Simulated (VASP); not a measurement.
# Al5Si3 in VASP: further runs, part 2 of 2

VASP 6.6.1.

## 3. Single point, PBEsol

INCAR

```
PREC = Accurate
ENCUT = 400
EDIFF = 1E-6
ISMEAR = -1
SIGMA = 0.1
LREAL = F
LASPH = T
NELM = 120
ALGO = Normal
ISIF = 2
LWAVE = F
LCHARG = F
GGA = PS
NBANDS = 41
GGA_COMPAT = F
NELMDL = -8
```

KPOINTS

```
regular mesh
0
Gamma
  5 3 1
```

POSCAR

```
Al5Si3
1.0
   -4.7813730000      0.0000000000      0.0000000000
    2.3477460000      6.7776140000      0.0000000000
    0.0000000000      0.0000000000    -19.7298600000
Si Al
6 10
Direct
    0.9097690000      0.9608720000      0.8490790000
    0.4156650000      0.0248370000      0.8573460000
    0.2789020000      0.1635510000      0.6975860000
    0.8986060000      0.5523710000      0.7987950000
    0.5477950000      0.8240180000      0.6871270000
    0.4128630000      0.5269350000      0.9132400000
    0.0476460000      0.6934690000      0.9142110000
    0.2619440000      0.1486520000      0.9778190000
    0.4289510000      0.3038470000      0.8013770000
    0.0398790000      0.8198570000      0.7745720000
    0.7779020000      0.1701170000      0.7459510000
    0.8750630000      0.2991290000      0.9268980000
    0.5615350000      0.9099760000      0.9705150000
    0.6019770000      0.6648250000      0.8027380000
    0.1479710000      0.4776570000      0.6929320000
    0.6143150000      0.4608470000      0.6854660000
```

Potentials or basis: VASP PAW PBE potentials, release 64 (Si, Al).

Run with:

```console
$ cat potpaw_PBE.64/Si/POTCAR potpaw_PBE.64/Al/POTCAR > POTCAR
$ mpirun -np 1 vasp_std > vasp.out
```

OUTCAR:

```text
PREC = Accurate
   ENCUT = 400
   EDIFF = 1E-6
   ISMEAR = -1
   LREAL = F
   LASPH = T
   NELM = 120
   ISIF = 2
   GGA = PS
   NELMDL = -8

 ion  position               nearest neighbor table
   1  0.910  0.961  0.849-  10 2.00   2 2.32  14 2.34   2 2.56   7 2.57  11 2.72  13 2.87  12 2.92
                             9 3.02   4 3.08   8 3.10
   2  0.416  0.025  0.857-   9 2.27   1 2.32  10 2.52  13 2.55   1 2.56   7 2.70   8 2.72  11 2.78
                            12 2.78  14 3.18
   3  0.279  0.164  0.698-  16 2.22   9 2.29  15 2.53  11 2.56  11 2.59  10 2.80   5 3.11
   4  0.899  0.552  0.799-  14 1.85  10 1.88   9 2.37   7 2.50  15 2.55  16 2.59  11 2.81   1 3.08
                            12 3.09  14 3.19
   5  0.548  0.824  0.687-  15 2.59  14 2.60  11 2.63  16 2.73  10 2.93  10 2.97   3 3.11
   6  0.413  0.527  0.913-   7 2.42  14 2.44  12 2.57   9 2.74  13 2.84   8 2.87   7 2.88  12 3.16
[... 5 lines left out ...]
   9  0.429  0.304  0.801-   2 2.27   3 2.29   4 2.37  11 2.44  14 2.45  16 2.57   6 2.74  15 3.01
                             1 3.02  11 3.14  12 3.28
  10  0.040  0.820  0.775-   4 1.88   1 2.00  14 2.10   2 2.52   3 2.80   7 2.90   5 2.93   5 2.97
                            15 3.12  11 3.20  16 3.23  14 3.27
[... 217 lines left out ...]
      1     -12.5856      2.00000
      2     -10.4882      2.00000
      3      -9.8135      2.00000
      4      -8.9317      2.00000
      5      -7.4885      2.00000
      6      -7.1596      2.00000
[... 325 lines left out ...]
     38       3.4362      0.00000
     39       3.7373      0.00000
 [bands above 39 left out]

------------------------ aborting loop because EDIFF is reached ----------------------------------------

  FORCE on cell =-STRESS in cart. coord.  units (eV):
  Direction    XX          YY          ZZ          XY          YZ          ZX
  --------------------------------------------------------------------------------------
  -------------------------------------------------------------------------------------
  Total       46.2090604     43.1852624     21.3651494      3.8961068      1.8249879     -6.6697976
  in kB      115.7935211    108.2163011     53.5381127      9.7631053      4.5731676    -16.7135913
  external PRESSURE =      92.5159783 kB  Pullay stress =       0.0000000 kB

 VOLUME and BASIS-vectors are now :
 -----------------------------------------------------------------------------
  energy-cutoff  :      400.00
  volume of cell :      639.37
      direct lattice vectors                 reciprocal lattice vectors
    -4.781373000  0.000000000  0.000000000    -0.209144946  0.072447208  0.000000000
     2.347746000  6.777614000  0.000000000     0.000000000  0.147544549  0.000000000
     0.000000000  0.000000000-19.729860000     0.000000000  0.000000000 -0.050684597

 POSITION                                       TOTAL-FORCE (eV/Angst)
 -----------------------------------------------------------------------------------
     -2.09406      6.51242    -16.75221         4.185383      5.034810     -5.783574
     -1.92914      0.16834    -16.91532        -1.655514     -1.058956     -1.145477
     -0.94956      1.10849    -13.76327         1.477023     -3.069109      1.853070
     -2.99974      3.74376    -15.76011       -11.673081    -15.741333     -2.503665
     -0.68463      5.58488    -13.55692         0.125466     -0.157824     -0.157059
     -0.73694      3.57136    -18.01810        -0.860497     -0.691515     -0.952332
[... 8 lines left out ...]
      0.41391      3.23737    -13.67145         1.761966      1.182255      0.182828
     -1.85532      3.12344    -13.52415        -3.059739      2.488429      1.590713
 -----------------------------------------------------------------------------------
    total drift:                                0.000075     -0.000033      0.000154

  FREE ENERGIE OF THE ION-ELECTRON SYSTEM (eV)
  ---------------------------------------------------
  free  energy   TOTEN  =       -58.0273438229 eV

  energy  without entropy=      -57.8272552784  energy(sigma->0) =      -57.92729955
```

It took 9.4 min on 1 thread of Intel Xeon 8259CL, shared host; peak memory 0.53 GiB.

Results:

| Item | Value |
| --- | --- |
| Free energy | -58.0273 eV |
| Largest force | 19.756 eV/Å |
| Band gap on the k mesh | zero (bands 27 and 28 overlap by 0.36 eV) |

Forces in eV/Å, atoms in the order of the input:
```
Si    4.185   5.035  -5.784
Si   -1.656  -1.059  -1.145
Si    1.477  -3.069   1.853
Si  -11.673 -15.741  -2.504
Si    0.125  -0.158  -0.157
Si   -0.860  -0.692  -0.952
Al    1.104   0.266  -0.682
Al    0.105   0.096   0.282
Al    2.399   0.782  -2.173
Al   -7.300   9.180  10.055
Al   -1.276  -1.414  -0.040
Al    0.626  -0.029   0.381
Al   -1.227  -0.217  -0.122
Al   15.268   3.349  -0.786
Al    1.762   1.182   0.183
Al   -3.060   2.488   1.591
```

Caveat: there is no dipole correction, which matters where the two faces differ; the PAW data sets were made with another functional, which shifts forces and pressure a little.

## 4. Single point, PBEsol (atoms taken out)

INCAR

```
SYSTEM = Al5Si3
ALGO = Normal
EDIFF = 1E-6
ENCUT = 400
GGA = PS
GGA_COMPAT = .FALSE.
ISIF = 2
ISMEAR = -1
LASPH = .TRUE.
LCHARG = .FALSE.
LREAL = .FALSE.
LWAVE = .FALSE.
NBANDS = 41
NELM = 120
NELMDL = -8
PREC = Accurate
SIGMA = 0.1
```

KPOINTS

```
k-points
0
G
  5 3 1
  0 0 0
```

POSCAR is that of step 3.

Run with:

```console
$ cat potpaw_PBE.64/Si/POTCAR potpaw_PBE.64/Al/POTCAR > POTCAR
$ mpirun -np 1 vasp_std > vasp.out
```

Run time: 10 min. Hardware: 1 thread of Intel Xeon 8259CL, shared host; peak memory 0.53 GiB.

It converged, with:

```
Free energy            : -58.0273 eV
Largest force          : 19.756 eV/Å
Band gap on the k mesh : zero (bands 27 and 28 overlap by 0.36 eV)
```

Forces in eV/Å, atoms in the order of the input:
```
Si    4.185   5.035  -5.784
Si   -1.656  -1.059  -1.145
Si    1.477  -3.069   1.853
Si  -11.673 -15.741  -2.504
Si    0.125  -0.158  -0.157
Si   -0.860  -0.692  -0.952
Al    1.104   0.266  -0.682
Al    0.105   0.096   0.282
Al    2.399   0.782  -2.173
Al   -7.300   9.180  10.055
Al   -1.276  -1.414  -0.040
Al    0.626  -0.029   0.381
Al   -1.227  -0.217  -0.122
Al   15.268   3.349  -0.786
Al    1.762   1.182   0.183
Al   -3.060   2.488   1.591
```

Levels at points of the mesh, in eV from the Fermi level:
```tsv
k point	band 25	band 26	band 27	band 28	band 29	band 30
(0.00, 0.00, 0.00)	-0.69	-0.52	-0.14	0.06	0.66	0.78
```

Caveat: the cell differs from its parent crystal (atoms taken out); there is no dipole correction, which matters where the two faces differ; the PAW data sets were made with another functional, which shifts forces and pressure a little.

## 5. Single point, PBEsol

INCAR

```
SYSTEM = Al5Si3
PREC = Accurate ; ENCUT = 400
EDIFF = 1E-6 ; ISMEAR = -1
SIGMA = 0.1 ; LREAL = .False.
LASPH = .True. ; NELM = 120
ALGO = Normal ; ISIF = 2
LWAVE = .False. ; LCHARG = .False.
LDIPOL = .True. ; IDIPOL = 3
DIPOL = 0.5 0.5 0.818 ; GGA = PS
NBANDS = 41 ; GGA_COMPAT = .False.
NELMDL = -8
```

KPOINTS

```
Automatic mesh
0
Gamma
  5 3 1
  0 0 0
```

POSCAR is that of step 4.

Run with:

```console
$ cat potpaw_PBE.64/Si/POTCAR potpaw_PBE.64/Al/POTCAR > POTCAR
$ mpirun -np 1 vasp_std > vasp.out
```

It took 11 min on 1 thread of Intel Xeon 8259CL, shared host; peak memory 0.52 GiB.

It converged, with:

```
Free energy            : -58.0265 eV
Largest force          : 19.756 eV/Å
Band gap on the k mesh : zero (bands 27 and 28 overlap by 0.36 eV)
```

Forces in eV/Å, atoms in the order of the input:
```
Si    4.185   5.035  -5.784
Si   -1.656  -1.059  -1.148
Si    1.477  -3.069   1.852
Si  -11.673 -15.741  -2.505
Si    0.126  -0.158  -0.159
Si   -0.860  -0.692  -0.952
Al    1.104   0.266  -0.682
Al    0.105   0.096   0.283
Al    2.399   0.782  -2.174
Al   -7.300   9.180  10.055
Al   -1.276  -1.414  -0.039
Al    0.626  -0.028   0.382
Al   -1.228  -0.218  -0.121
Al   15.268   3.349  -0.786
Al    1.762   1.182   0.184
Al   -3.060   2.488   1.593
```

Levels at points of the mesh, in eV from the Fermi level:
```
           k point  band 23  band 24  band 25  band 26  band 27  band 28  band 29  band 30  band 31  band 32
(0.00, 0.00, 0.00)    -1.30    -0.82    -0.69    -0.52    -0.14     0.06     0.66     0.78     0.90     0.99
```

Caveat: the PAW data sets were made with another functional, which shifts forces and pressure a little.

## 6. Summary

```tsv
k mesh	dipole correction	gap on the mesh (eV)	largest force (eV/Å)
3 × 2 × 1	no	none	19.78
5 × 3 × 1	no	none	19.76
5 × 3 × 1	yes	none	19.76
```

Alike in all rows: task single point; level PBEsol; potentials or basis VASP PAW PBE potentials, release 64 (Si, Al); no spin polarisation; cell as given; cutoff (eV) 400; smearing fermi-dirac 0.1 eV.

Caveats: some runs use coarse meshes; the PAW data sets were made with another functional, which shifts forces and pressure a little; there is no dipole correction, which matters where the two faces differ (at least some runs).

Total energies depend on the potentials used, so only differences within one code and one set of settings carry meaning.
